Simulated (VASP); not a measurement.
Set up this calculation in VASP 6.6.1, as the native input.

- Task: relaxation of cell and atoms
- Functional: PBE
- Potentials or basis: VASP PAW PBE potentials, release 64 (Al, In_d, Cl)
- Cutoff: 600 eV
- k mesh: 8 × 8 × 8
- Occupations: gaussian, width 0.1 eV
- Spin: no spin polarisation
- Dipole correction: no
- Further INCAR settings: ALGO = Normal; EDIFF = 1e-06; IBRION = 2; EDIFFG = -0.01; NSW = 100; ISIF = 3

The structure of AlIn3Cl lies in POSCAR:

```
AlIn3Cl
1.0
    5.4082247301      0.0000000000      0.0000000000
    0.0000000000      5.4082247301      0.0000000000
    0.0000000000      0.0000000000      5.4082247301
Al In Cl
1 3 1
Direct
    0.0000000000      0.0000000000      0.0000000000
    0.5000000000      0.0000000000      0.0000000000
    0.0000000000      0.5000000000      0.0000000000
    0.0000000000      0.0000000000      0.5000000000
    0.5000000000      0.5000000000      0.5000000000
```

The cell was generated, and may not be a known phase.

One way to write it, as run:

INCAR

```
PREC = Accurate
ENCUT = 600
EDIFF = 1E-6
ISMEAR = 0
SIGMA = 0.1
LREAL = F
LASPH = T
NELM = 100
ALGO = Normal
ISIF = 3
LWAVE = F
LCHARG = F
GGA = PE
IBRION = 2
NSW = 100
EDIFFG = -0.01
```

KPOINTS

```
Automatic mesh
0
Gamma
  8 8 8
```

Potentials or basis: VASP PAW PBE potentials, release 64 (Al, In_d, Cl).

Command:

```console
$ cat potpaw_PBE.64/Al/POTCAR potpaw_PBE.64/In_d/POTCAR potpaw_PBE.64/Cl/POTCAR > POTCAR
$ mpirun -np 1 vasp_std > vasp.out
```

It gave:

```yaml
Relaxed_volume: 32.25 Å³/atom
Relaxed_cell: a = 5.443 Å, b = 5.443 Å, c = 5.443 Å, α = 90.00°, β = 90.00°, γ = 90.00°
Space_group_after_relaxing_to_0.1_Å: Pm-3m (No. 221)
Energy_gained_by_relaxing: 0.9 meV/atom
Ionic_steps: 3
Pressure_after_relaxing: 0.0 GPa
Band_gap_on_the_k_mesh: zero (an odd number of electrons rules out a gap without spin polarisation)
```

Caveat: spin-orbit coupling is left out, which moves the levels of the heavy elements.

Run time: 4.6 min on 1 thread of Intel(R) Xeon(R) Platinum 8559C (Emerald Rapids), on a shared host, peak memory 0.45 GiB.
